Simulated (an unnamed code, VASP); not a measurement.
**Si in VASP and in the unnamed code**

```
CELL_PARAMETERS angstrom
-1.63225 1.68877 1.16667
1.73080 -1.69330 1.29369
1.62460 1.68565 -1.17225
ATOMIC_POSITIONS crystal
Si 0.00000 0.00000 0.00000
```

Alike in both runs: task relaxation of cell and atoms; functional RPBE; k mesh 13 × 13 × 11; occupations fermi-dirac, width 0.05 eV; no spin polarisation.

|  | VASP | unnamed code |
| --- | --- | --- |
| version | VASP 6.6.1 | unnamed code |
| potentials or method | VASP PAW PBE potentials, release 64 (Si) | unnamed-code PAW |
| plane-wave cutoff (eV) | 500 | 420 |
| valence electrons in the cell | 4 | 4 |

```tsv
	VASP	unnamed code	unnamed code less VASP
gap on the k mesh at the Fermi level, each at its own relaxed structure (eV)	none	none	-
relaxed volume (Å³/atom)	14.81	14.89	+0.080
relaxed length of the cell vector where the two differ most in proportion (Å)	2.841	2.848	+0.0069
```

VASP's potentials were made for PBE, not for RPBE. A gap of «none» marks a metal or a gap that the smearing closes.

Noted on the unnamed code's run: the plane-wave basis is chosen anew once the cell has moved, so the energies of steps on either side of that aren't comparable.

Run times:

- unnamed code: 92 s of wall time on 2 threads of an Intel Xeon at 2.5 GHz (Skylake/Cascade Lake), started by `dft run input.yaml --threads 2 --pin off --max-ram 5632MiB --backend cpu --events-out ev --progress --plain --runs-dir out`.

Each run was timed once on a host shared with other jobs, which can slow it. The unnamed code's time covers its whole relaxation, of 15 steps. The unnamed code was a development build. These times show the scale of the cost.
